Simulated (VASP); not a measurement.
# AlP in VASP: further runs

AlP is run at these levels: PBE+D3(BJ); tasks: single point, relaxation of the atoms.

All numbers are computed with VASP 6.6.1; they aren't measurements. Logs are shortened: lines on timing, memory, paths and dates and some standing lists are left out, and cuts for length are marked.

## 1. The cell of the first run

The cell holds a slab with vacuum, 4 atoms: a = 3.926 Å, b = 3.926 Å, c = 17.518 Å, α = 90.00°, β = 90.00°, γ = 120.00°.

## 2. Single point, PBE+D3(BJ)

The input, INCAR:

```
ALGO = Normal
DIPOL = 0.5 0.5 0.384
EDIFF = 1E-6
ENCUT = 400
GGA = PE
GGA_COMPAT = False
IDIPOL = 3
ISIF = 2
ISMEAR = 0
IVDW = 12
LASPH = True
LCHARG = True
LDIPOL = True
LELF = True
LREAL = False
LVACPOTAV = True
LVHAR = True
LWAVE = False
NBANDS = 16
NELM = 120
NELMDL = -8
PREC = Accurate
SIGMA = 0.05
```

The input, KPOINTS:

```
k-points
0
Gamma
  9 9 1
```

The input, POSCAR:

```
AlP
1.0
    3.9263056458      0.0000000000      0.0000000000
   -1.9631528229      3.4002804323      0.0000000000
    0.0000000000      0.0000000000     17.5175017991
Al P
2 2
Direct
    0.3333333333      0.6666666667      0.2600540974
    0.3333333333      0.6666666667      0.5089171584
    0.6666666667      0.3333333333      0.2568859448
    0.6666666667      0.3333333333      0.5120572645
```

Potentials or basis: VASP PAW PBE potentials, release 64 (Al, P).

Started as:

```
cat potpaw_PBE.64/Al/POTCAR potpaw_PBE.64/P/POTCAR > POTCAR
mpirun -np 1 vasp_std > vasp.out
```

OUTCAR:

```text
EDIFF = 1E-6
   ENCUT = 400
   GGA = PE
   ISIF = 2
   ISMEAR = 0
   IVDW = 12
   LASPH = True
   LREAL = False
   NELM = 120
   NELMDL = -8
   PREC = Accurate
 IVDW          = 12

 ion  position               nearest neighbor table
   1  0.333  0.667  0.260-   3 2.27   3 2.27   3 2.27
   2  0.333  0.667  0.509-   4 2.27   4 2.27   4 2.27
   3  0.667  0.333  0.257-   1 2.27   1 2.27   1 2.27
   4  0.667  0.333  0.512-   2 2.27   2 2.27   2 2.27

  LATTYP: Found a hexagonal cell.
 ALAT       =     3.9263056458
 C/A-ratio  =     4.4615736469

  Lattice vectors:

 A1 = (   3.9263056458,   0.0000000000,   0.0000000000)
 A2 = (  -1.9631528229,   3.4002804323,   0.0000000000)
 A3 = (   0.0000000000,   0.0000000000,  17.5175017991)

Analysis of symmetry for initial positions (statically):
=====================================================================
 Subroutine PRICEL returns:
 Original cell was already a primitive cell.

 Routine SETGRP: Setting up the symmetry group for a
 hexagonal supercell.

 Subroutine GETGRP returns: Found  6 space group operations
 (whereof  6 operations were pure point group operations)
 out of a pool of 24 trial point group operations.

The static configuration has the point symmetry C_3v.

Analysis of symmetry for dynamics (positions and initial velocities):
=====================================================================
 Subroutine PRICEL returns:
 Original cell was already a primitive cell.

 Routine SETGRP: Setting up the symmetry group for a
 hexagonal supercell.

 Subroutine GETGRP returns: Found  6 space group operations
 (whereof  6 operations were pure point group operations)
 out of a pool of 24 trial point group operations.

The dynamic configuration has the point symmetry C_3v.

 Subroutine INISYM returns: Found  6 space group operations
 (whereof  6 operations are pure point group operations),
 and found     1 'primitive' translations

----------------------------------------------------------------------------------------

                                     Primitive cell

  volume of cell :     233.8681

  direct lattice vectors                    reciprocal lattice vectors
     3.926305646  0.000000000  0.000000000     0.254692347  0.147046695  0.000000000
    -1.963152823  3.400280432  0.000000000     0.000000000  0.294093390  0.000000000
     0.000000000  0.000000000 17.517501799     0.000000000  0.000000000  0.057085766
[... 80 lines left out ...]
   NFREE  =      0    steps in history (QN), initial steepest desc. (CG)
   ISIF   =      2    stress and relaxation
   ISYM   =      2    0-nonsym 1-usesym 2-fastsym
   POTIM  = 0.5000    time-step for ionic-motion
   TEBEG  =    0.0;   TEEND  =   0.0 temperature during run
   PSTRESS=    0.0 pullay stress
   NELECT =      16.0000    total number of electrons
   NUPDOWN=      -1.0000    fix difference up-down
   EMIN   =  10.00;   EMAX   =-10.00  energy-range for DOS
   EFERMI =   0.00;   METHOD = LEGACY
   ISMEAR =     0;   SIGMA  =   0.05  broadening in eV -4-tet -1-fermi 0-gaus
   EFERMI_NEDOS =   21; number of points for ismear=-14 and -15
   IALGO  =     38    algorithm
   IMIX   =      4    mixing-type and parameters
     AMIX     =   0.40;   BMIX     =  1.00
     AMIX_MAG =   1.60;   BMIX_MAG =  1.00
  volume/ion in A,a.u.               =      58.47       394.55
  Fermi-wavevector in a.u.,A,eV,Ry     =   0.669563  1.265290  6.099682  0.448314
  Thomas-Fermi vector in A             =   1.744815
   LORBIT       =      0    0 simple, 1 ext, 2 COOP (PROOUT), +10 PAW based schemes
   GGA     = PE    functional components
   LHFCALC =     F    Hartree Fock is set to
   AEXX    =    0.0000 exact exchange contribution
   IVDW    =    12    specifies the selected vdW correction
   LEPSILON=     F    determine dielectric tensor
   LRPA    =     F    only Hartree local field effects (RPA)
 non-spin polarized calculation
 Gauss-broadening in eV      SIGMA  =   0.05
  energy-cutoff  :      400.00
  volume of cell :      233.87
 maximum number of plane-waves:      4281
 NGX is ok and might be reduce to    28
   NGX = 13   NGY = 13   NGZ = 57

 number of electron      15.9999998 magnetization

 dipolmoment           0.000000      0.000000     -0.000084 electrons x Angstroem

 Free energy of the ion-electron system (eV)
  ---------------------------------------------------
  ext. energy  EPLUGINS =         0.00000000
  ---------------------------------------------------
  free energy    TOTEN  =       -18.62667805 eV

  energy without entropy =      -18.62667805  energy(sigma->0) =      -18.62667805

 E-fermi :  -1.4064     XC(G=0):  -4.2284

 val. band max:       -1.6633622532   @ k =   0.3333   0.3333   0.0000
 cond. band min:       0.1680712443   @ k =   0.4444   0.1111   0.0000
 fundamental gap:      1.8314334976
 Fermi energy:        -1.4064143403

 k-point     1 :       0.0000    0.0000    0.0000
  band No.  band energies     occupation
      1     -12.5541      2.00000
      2     -12.4800      2.00000
      3      -4.2124      2.00000
      4      -3.4320      2.00000
      5      -2.8550      2.00000
      6      -2.8550      2.00000
[... 205 lines left out ...]
      3      -7.0291      2.00000
      4      -6.9130      2.00000
      5      -5.4462      2.00000
      6      -5.3626      2.00000
[... 8 lines left out ...]
     15       4.3990      0.00000
     16       4.6915      0.00000

------------------------ aborting loop because EDIFF is reached ----------------------------------------

 Edisp (eV)   -0.63947

 E8    (eV) :    -0.2703

  FORCE on cell =-STRESS in cart. coord.  units (eV):
  Direction    XX          YY          ZZ          XY          YZ          ZX
  --------------------------------------------------------------------------------------
  -------------------------------------------------------------------------------------
  Total      -0.27596    -0.27596    -0.02066     0.00000     0.00000     0.00000
  in kB      -1.89055    -1.89055    -0.14156     0.00000     0.00000     0.00000
  external pressure =       -1.31 kB  Pullay stress =        0.00 kB

 VOLUME and BASIS-vectors are now :
 -----------------------------------------------------------------------------
  energy-cutoff  :      400.00
  volume of cell :      233.87
      direct lattice vectors                 reciprocal lattice vectors
     3.926305646  0.000000000  0.000000000     0.254692347  0.147046695  0.000000000
    -1.963152823  3.400280432  0.000000000     0.000000000  0.294093390  0.000000000
     0.000000000  0.000000000 17.517501799     0.000000000  0.000000000  0.057085766

 POSITION                                       TOTAL-FORCE (eV/Angst)
 -----------------------------------------------------------------------------------
     -0.00000      2.26685      4.55550         0.000000      0.000000      0.000474
     -0.00000      2.26685      8.91496        -0.000000     -0.000000     -0.000402
      1.96315      1.13343      4.50000         0.000000     -0.000000     -0.000598
      1.96315      1.13343      8.96996        -0.000000     -0.000000      0.000526
 -----------------------------------------------------------------------------------
    total drift:                               -0.000000      0.000000     -0.000238

  FREE ENERGIE OF THE ION-ELECTRON SYSTEM (eV)
  ---------------------------------------------------
  free  energy   TOTEN  =       -19.2661443560 eV

  energy  without entropy=      -19.2661443560  energy(sigma->0) =      -19.26614436

 vacuum level on the upper side and lower side of the slab         3.542         3.544
```

stdout:

```text
POSCAR found type information on POSCAR AlP
 POSCAR found :  2 types and       4 ions
 scaLAPACK will be used
 LDA part: xc-table for (Slater+PW92), standard interpolation
 POSCAR, INCAR and KPOINTS ok, starting setup
 FFT: planning ... GRIDC
 FFT: planning ... GRID_SOFT
 FFT: planning ... GRID
 WAVECAR not read
 entering main loop
 -----------------------------------------------------------------------------
|                                                                             |
|           W    W    AA    RRRRR   N    N  II  N    N   GGGG   !!!           |
|           W    W   A  A   R    R  NN   N  II  NN   N  G    G  !!!           |
|           W    W  A    A  R    R  N N  N  II  N N  N  G       !!!           |
|           W WW W  AAAAAA  RRRRR   N  N N  II  N  N N  G  GGG   !            |
|           WW  WW  A    A  R   R   N   NN  II  N   NN  G    G                |
|           W    W  A    A  R    R  N    N  II  N    N   GGGG   !!!           |
|                                                                             |
|     Did not find any points to average over, which means that no vacuum     |
|     field-free region was found. Please increase the size of  your cell     |
|     in the dimension of the dipole correction to obtain accurate            |
|     workfunction values.                                                    |
|                                                                             |
 -----------------------------------------------------------------------------
```

Run time: 61 s. Hardware: 1 thread of Intel Xeon 8481C, shared host; peak memory 0.29 GiB.

What came out:

```
Free energy                : -19.2661 eV
Band gap on the k mesh     : 1.83 eV (least direct gap 1.84 eV)
Dispersion energy per atom : -0.160 eV
```

(Part 1 of 2 ends here.)
